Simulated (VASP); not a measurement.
A run of VASP 6.6.1 is set up as follows.

File INCAR:

```
ALGO = Normal
EDIFF = 1E-6
ENCUT = 600
GGA = PE
GGA_COMPAT = F
ISIF = 2
ISMEAR = 0
LASPH = T
LCHARG = F
LREAL = F
LWAVE = F
NBANDS = 50
NELM = 120
PREC = Accurate
SIGMA = 0.1
```

The input KPOINTS:

```
k-points
0
Gamma
  4 4 4
```

POSCAR

```
YAl7N8
1.0
    3.4115959149      0.0000000000      4.2833865420
    3.4115959149      0.0000000000     -4.2833865420
   -3.4115959149      5.9681638161      0.0000000000
Y Al N
1 7 8
Direct
    0.1700451954      0.1700451954      0.3400903908
    0.1728030895      0.1728030895      0.8352202464
    0.6626097878      0.6626097878      0.3252195757
    0.6624171569      0.6624171569      0.8352202464
    0.0785950753      0.5785950753      0.1571901506
    0.5785950753      0.0785950753      0.1571901506
    0.0775796451      0.5965762727      0.6741559178
    0.5965762727      0.0775796451      0.6741559178
    0.4334569589      0.9023382026      0.3357951615
    0.9023382026      0.4334569589      0.3357951615
    0.4157452761      0.9157452761      0.8314905521
    0.9157452761      0.4157452761      0.8314905521
    0.3425444530      0.3425444530      0.1479748434
    0.3493810865      0.3493810865      0.6987621730
    0.8054303904      0.8054303904      0.1479748434
    0.8361370585      0.8361370585      0.6722741169
```

Potentials or basis: VASP PAW PBE potentials, release 64 (Y_sv, Al, N).

Run with:

```console
$ cat potpaw_PBE.64/Y_sv/POTCAR potpaw_PBE.64/Al/POTCAR potpaw_PBE.64/N/POTCAR > POTCAR
$ mpirun -np 1 vasp_std > vasp.out
```

Q: What does it give for the largest force?

A: 0.026 eV/Å.

Q: What does it give for the band gap on the k mesh?

A: 2.48 eV.

Forces on the atoms (eV/Å):
```
Y    0.000 -0.026  0.000
Al  -0.011 -0.006  0.000
Al   0.000  0.009  0.000
Al   0.011 -0.006  0.000
Al   0.000  0.002  0.000
Al   0.000  0.002  0.000
Al   0.000 -0.005  0.011
Al   0.000 -0.005 -0.011
N    0.000 -0.006  0.023
N    0.000 -0.006 -0.023
N    0.000  0.002  0.000
N    0.000  0.002  0.000
N   -0.013  0.015  0.000
N    0.000  0.021  0.000
N    0.013  0.015  0.000
N    0.000 -0.009  0.000
```

Cost: the PBE single point behind this (16 atoms in its input) took 10 min of wall time on one MPI rank of virtual AMD Turin. The host was shared with other jobs.
